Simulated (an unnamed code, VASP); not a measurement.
# Two plane-wave programs on SrTiO3

Contents of INCAR:

```
SYSTEM = SrTiO3
ALGO     = Normal         ! electronic algorithm
EDIFF    = 1E-7           ! SCF threshold, eV
ENCUT    = 520            ! plane-wave cutoff, eV
GGA      = PS             ! functional
ISIF     = 2              ! what is computed and relaxed
ISMEAR   = 0              ! smearing method
LASPH    = .True.         ! aspherical terms in the spheres
LCHARG   = .False.        ! write CHGCAR
LREAL    = .False.        ! projectors in reciprocal space
LWAVE    = .False.        ! write WAVECAR
NBANDS   = 51             ! bands
NELM     = 60             ! most SCF steps
PREC     = Accurate       ! precision mode
SIGMA    = 0.02           ! smearing width, eV
```

Contents of KPOINTS:

```
k-points
0
Gamma
  8 8 8
  0 0 0
```

File POSCAR:

```
SrTiO3
1.0
   -2.7435446935      2.7435446935      3.9043132976
    2.7435446935     -2.7435446935      3.9043132976
    2.7435446935      2.7435446935     -3.9043132976
Sr Ti O
2 2 6
Direct
    0.7500000000      0.2500000000      0.5000000000
    0.2500000000      0.7500000000      0.5000000000
    0.0000000000      0.0000000000      0.0000000000
    0.5000000000      0.5000000000      0.0000000000
    0.2500000000      0.2500000000      0.0000000000
    0.7500000000      0.7500000000      0.0000000000
    0.7253545269      0.2253545269      0.9507090539
    0.2253545269      0.2746454731      0.5000000000
    0.2746454731      0.7746454731      0.0492909461
    0.7746454731      0.7253545269      0.5000000000
```

Input for the unnamed code:

```yaml
crystal:
  lattice:
    - [-2.7435446935, 2.7435446935, 3.9043132976]
    - [2.7435446935, -2.7435446935, 3.9043132976]
    - [2.7435446935, 2.7435446935, -3.9043132976]
  atoms:
    - { symbol: Sr, position: [0.75, 0.25, 0.5] }
    - { symbol: Sr, position: [0.25, 0.75, 0.5] }
    - { symbol: Ti, position: [0.0, 0.0, 0.0] }
    - { symbol: Ti, position: [0.5, 0.5, 0.0] }
    - { symbol: O, position: [0.25, 0.25, 0.0] }
    - { symbol: O, position: [0.75, 0.75, 0.0] }
    - { symbol: O, position: [0.7253545269, 0.2253545269, 0.9507090539] }
    - { symbol: O, position: [0.2253545269, 0.2746454731, 0.5] }
    - { symbol: O, position: [0.2746454731, 0.7746454731, 0.0492909461] }
    - { symbol: O, position: [0.7746454731, 0.7253545269, 0.5] }
basis:
  ecutwfc: 420
kpoints:
  mp_grid: { grid: [8, 8, 8] }
  band_path:
    path:
      - [[0.0, 0.0, 0.0], [0.0, 0.0, 0.5], [0.25, 0.25, 0.25], [0.0, 0.5, 0.0], [0.0, 0.0, 0.0], [0.5, 0.5, -0.5], [0.37344536, 0.62655464, -0.37344536]]
      - [[-0.37344536, 0.37344536, 0.37344536], [0.0, 0.0, 0.0]]
      - [[0.0, 0.0, 0.5], [-0.24689072, 0.24689072, 0.5]]
      - [[0.5, 0.5, -0.24689072], [0.5, 0.5, -0.5]]
    npoints: 14
hamiltonian:
  xc: pbesol
scf:
  occupations: { method: gaussian, width: 0.02 }
  n_extra_bands: 25
output:
  forces: true
  stress: true
  eigenvalues: true
  populations: true
  dos: { projected: true, de: 0.02, nscf_kmesh: { grid: [12, 12, 12] } }
  bader: true
  write_density: true
  write_potential: true
  elf: true
  volumetric_format: npy
```

Alike in both runs: task single point; functional PBEsol; k mesh 8 × 8 × 8; occupations gaussian, width 0.02 eV; no spin polarisation.

```csv
,VASP,unnamed code
version,VASP 6.6.1,unnamed code
potentials or method,"VASP PAW PBE potentials, release 64 (Sr_sv, Ti_sv, O)","scalar-relativistic, plane waves, PAW"
plane-wave cutoff (eV),520,420
valence electrons in the cell,80,80
```

The unnamed code gave:

```
gap on the k mesh at the Fermi level (eV) : 1.97
least direct gap on the mesh (eV)         : 1.98
pressure (GPa)                            : 0.0
```

Question: What did VASP give for the same quantities?

Answer: gap on the k mesh at the Fermi level (eV): 1.94; least direct gap on the mesh (eV): 1.95; pressure (GPa): 0.7.

VASP's potentials were made for PBE, not for PBEsol.

Cost of the runs:

|  | unnamed code | VASP |
| --- | --- | --- |
| wall time | 108 s | not given |
| run on | 2 threads | 1 core |
| processor | Arm Neoverse V1 | Intel Xeon Platinum 8488C (Sapphire Rapids) |
| launch command | `dft run input.yaml --threads 2 --pin off --max-ram 5120MiB --backend cpu --events-out ev --progress --plain --runs-dir out` | `mpirun -np 1 vasp_std > vasp.out` |

Each run was timed once on a host shared with other jobs, which can slow it. A time includes anything else that the run computed. The unnamed code was a development build.
